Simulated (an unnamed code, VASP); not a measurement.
## Two plane-wave programs on BN

The input INCAR:

```
SYSTEM = BN
ALGO = Normal
EDIFF = 1E-6
ENCUT = 600
GGA = PS
GGA_COMPAT = .False.
ISIF = 2
ISMEAR = 0
LASPH = .True.
LCHARG = .False.
LREAL = .False.
LWAVE = .False.
NBANDS = 36
NELM = 120
PREC = Accurate
SIGMA = 0.05
```

KPOINTS

```
k-points
0
Gamma
  10 10 2
  0 0 0
```

POSCAR

```
BN
1.0
    1.8026024952     -1.8026024952      0.0000000000
    1.8026024952      0.0000000000     -1.8026024952
    7.9614943537      6.9099762315      6.7597593569
B N
6 6
Direct
    0.2951444444      0.2760500000      0.2291333333
    0.6562555556      0.6510500000      0.0624666667
   -0.0659666667     -0.0989500000      0.3958000000
    0.2118111111      0.1510500000      0.7291333333
    0.5729222222      0.5260500000      0.5624666667
   -0.1493000000      0.7760500000      0.8958000000
    0.5937555556      0.5573000000      0.4374666667
    0.9548666667      0.9323000000      0.2708000000
    0.2326444444      0.1823000000      0.6041333333
    0.5104222222      0.4323000000      0.9374666667
   -0.1284666667     -0.1927000000      0.7708000000
    0.3159777778      0.3073000000      0.1041333333
```

Input for the unnamed code:

```yaml
crystal:
  lattice:
    - [1.8026024952, -1.8026024952, 0.0]
    - [1.8026024952, 0.0, -1.8026024952]
    - [7.9614943537, 6.9099762315, 6.7597593569]
  atoms:
    - { symbol: B, position: [0.2951444444, 0.27605, 0.2291333333] }
    - { symbol: B, position: [0.6562555556, 0.65105, 0.0624666667] }
    - { symbol: B, position: [-0.0659666667, -0.09895, 0.3958] }
    - { symbol: B, position: [0.2118111111, 0.15105, 0.7291333333] }
    - { symbol: B, position: [0.5729222222, 0.52605, 0.5624666667] }
    - { symbol: B, position: [-0.1493, 0.77605, 0.8958] }
    - { symbol: "N", position: [0.5937555556, 0.5573, 0.4374666667] }
    - { symbol: "N", position: [0.9548666667, 0.9323, 0.2708] }
    - { symbol: "N", position: [0.2326444444, 0.1823, 0.6041333333] }
    - { symbol: "N", position: [0.5104222222, 0.4323, 0.9374666667] }
    - { symbol: "N", position: [-0.1284666667, -0.1927, 0.7708] }
    - { symbol: "N", position: [0.3159777778, 0.3073, 0.1041333333] }
basis:
  ecutwfc: 520.0
kpoints:
  mp_grid: { grid: [10, 10, 2] }
hamiltonian:
  xc: pbesol
  pseudopotentials: { kind: paw, paw: { folder: soft_1 } }
scf:
  occupations: { method: gaussian, width: 0.05 }
output:
  forces: true
  stress: true
  eigenvalues: true
```

Alike in both runs: task single point; functional PBEsol; k mesh 10 × 10 × 2; occupations gaussian, width 0.05 eV; no spin polarisation.

|  | VASP | unnamed code |
| --- | --- | --- |
| version | VASP 6.6.1 | unnamed code |
| potentials or method | VASP PAW PBE potentials, release 64 (B, N) | scalar-relativistic, plane waves, PAW |
| plane-wave cutoff (eV) | 600 | 520 |
| valence electrons in the cell | 48 | 48 |

|  | VASP | unnamed code | unnamed code less VASP |
| --- | --- | --- | --- |
| gap on the k mesh at the Fermi level (eV) | 2.51 | 2.52 | +0.005 |
| least direct gap on the mesh (eV) | 3.49 | 3.49 | +0.008 |
| pressure (GPa) | 2.3 | 1.8 | -0.46 |
| traceless stress, the component that is largest in VASP (GPa) | -20.94 | -20.93 | +0.005 |
| rms of the force components (eV/Å) | 0.934 | 0.936 | +0.0022 |

VASP's potentials were made for PBE, not for PBEsol, and the unnamed code warns of the same on its side. Atom by atom the forces differ by 0.005 eV/Å (rms over components).

How long it took:

|  | unnamed code | VASP |
| --- | --- | --- |
| wall time | 31 s | not given |
| run on | 2 threads | 1 core |
| processor | Arm Neoverse N1 | virtual AMD Turin |
| launch command | `dft run input.yaml --threads 2 --pin off --max-ram 4096MiB --backend cpu --events-out ev --progress --plain --runs-dir out` | `mpirun -np 1 vasp_std > vasp.out` |

Each time is that of a single run on a host shared with other jobs, which can slow it. A run may also have computed things that aren't shown. The unnamed code was a development build. These times show the scale of the cost.
